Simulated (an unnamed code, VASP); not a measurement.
## Ag3Os: VASP beside the unnamed code

INCAR

```
SYSTEM = Ag3Os
ALGO = Normal
EDIFF = 1E-6
EDIFFG = -0.08
ENCUT = 600
GGA = PE
IBRION = 2
ISIF = 3
ISMEAR = 0
LASPH = .True.
LCHARG = .False.
LREAL = .False.
LWAVE = .False.
NELM = 100
NSW = 36
PREC = Accurate
SIGMA = 0.2
```

KPOINTS

```
k-points
0
Gamma
  6 6 3
  0 0 0
```

The input POSCAR:

```
Ag3Os
1.0
    3.5338376000      0.0000000000      0.0000000000
    0.0000000000      3.5338376000      0.0000000000
    0.0000000000      0.0000000000      7.0912708300
Ag Os
3 1
Direct
    0.0000000000      0.0000000000      0.8135508100
    0.0000000000      0.0000000000      0.1864491900
    0.5000000000      0.5000000000      0.0000000000
    0.5000000000      0.5000000000      0.5000000000
```

Input for the unnamed code:

```yaml
crystal:
  lattice:
    - [3.5338376, 0.0, 0.0]
    - [0.0, 3.5338376, 0.0]
    - [0.0, 0.0, 7.09127083]
  atoms:
    - { symbol: Ag, position: [0.0, 0.0, 0.81355081] }
    - { symbol: Ag, position: [0.0, 0.0, 0.18644919] }
    - { symbol: Ag, position: [0.5, 0.5, 0.0] }
    - { symbol: Os, position: [0.5, 0.5, 0.5] }
basis:
  ecutwfc: 420
kpoints:
  mp_grid: { grid: [6, 6, 3] }
hamiltonian:
  xc: pbe
scf:
  occupations: { method: gaussian, width: 0.2 }
  lower_state_search: "off"
output:
  forces: true
  stress: true
  eigenvalues: true
relax:
  adjacent_minimum: "off"
  f_tol: 0.08
  max_steps: 16
  cell: { stress_tol: 0.8 }
```

Alike in both runs: task relaxation of cell and atoms; functional PBE; k mesh 6 × 6 × 3; occupations gaussian, width 0.2 eV; no spin polarisation.

|  | VASP | unnamed code |
| --- | --- | --- |
| version | VASP 6.6.1 | unnamed code |
| potentials or method | VASP PAW PBE potentials, release 64 (Ag, Os), cutoff 600 eV | scalar-relativistic, plane waves, PAW |
| valence electrons in the cell | 41 | 73 |

The unnamed code gave:

| Quantity | Value |
| --- | --- |
| gap on the k mesh at the Fermi level, each at its own relaxed structure (eV) | none |
| relaxed volume (Å³/atom) | 16.70 |
| relaxed length of the cell vector where the two differ most in proportion (Å) | 8.911 |

Estimate VASP's values.

gap on the k mesh at the Fermi level, each at its own relaxed structure (eV): none; relaxed volume (Å³/atom): 16.73; relaxed length of the cell vector where the two differ most in proportion (Å): 8.952.

A gap of «none» marks a metal or a gap that the smearing closes. VASP's potentials hold 41 valence electrons a cell and the unnamed code's 73, so a difference there can come from the potentials and not from the codes.

Neither program's run includes spin-orbit coupling. Noted on VASP's run: the volume moved by over 15 %.

Time and hardware:

|  | VASP | unnamed code |
| --- | --- | --- |
| wall time | not given | 63 s |
| run on | 1 core | 1 thread |
| processor | Intel Xeon Platinum 8259CL (Skylake/Cascade Lake) | Intel Xeon at 2.7 GHz |
| launch command | `mpirun -np 1 vasp_std > vasp.out` | `dft run input.yaml --threads 1 --pin off --max-ram 2560MiB --backend cpu --events-out ev --progress --plain --runs-dir out` |

Each time is that of a single run on a host shared with other jobs, which can slow it. The unnamed code's time covers its whole relaxation, of 17 steps. The unnamed code was a development build. These times show the scale of the cost.
